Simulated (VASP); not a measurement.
## SnO: single point with PBEsol

The system is SnO.

```xyz
4
Lattice="3.7003 0.0000 0.0000 0.0000 3.7003 0.0000 0.0000 0.0000 4.6197" Properties=species:S:1:pos:R:3 pbc="T T T"
Sn    0.0000    1.8502    1.1204
Sn    1.8502    0.0000    3.4993
O     0.0000    0.0000    0.0000
O     1.8502    1.8502    0.0000
```

```
Program             : VASP 6.6.1
Task                : single point
Functional          : PBEsol
Potentials or basis : VASP PAW PBE potentials, release 64 (Sn_d, O)
Cutoff              : 520 eV
k mesh              : 12 × 12 × 10
Occupations         : gaussian, width 0.15 eV
Spin                : no spin polarisation
```

```yaml
Pressure: 10.1 GPa
Largest_force: 1.412 eV/Å
Band_gap_on_the_k_mesh: zero (bands 20 and 21 overlap by 0.43 eV)
```

Forces in eV/Å, atoms in the order of the input:
```
Sn   0.000  0.000  1.412
Sn   0.000  0.000 -1.412
O    0.000  0.000  0.000
O    0.000  0.000  0.000
```

Stress tensor (GPa, compression positive):
```
10.84  0.00  0.00
 0.00 10.84  0.00
 0.00  0.00  8.68
```

Levels at points of the mesh, in eV from the Fermi level:
```
           k point  band 18  band 19  band 20  band 21  band 22  band 23
(0.00, 0.00, 0.00)    -3.83    -3.83     0.00     2.27     4.44     4.57
(0.50, 0.00, 0.00)    -5.68    -3.25    -3.25     3.38     3.38     6.01
(0.50, 0.50, 0.00)    -3.11    -2.08    -2.08    -0.40    -0.40     4.27
(0.00, 0.00, 0.50)    -3.85    -2.77    -2.70     1.43     2.59     2.59
(0.50, 0.00, 0.50)    -5.63    -2.08    -2.08     2.69     2.69     5.36
(0.50, 0.50, 0.50)    -3.11    -3.09    -3.09     2.06     2.06     4.30
```

Run time: 2.6 min on 1 thread of Intel(R) Xeon(R) 6975P-C (Granite Rapids), on a shared host, peak memory 0.35 GiB.

Caveat: the cell stands under pressure; semilocal functionals underestimate gaps, and a narrow one can read as zero; the PAW data sets were made with another functional, which shifts forces and pressure a little; spin-orbit coupling is left out, which moves the levels of the heavy elements.
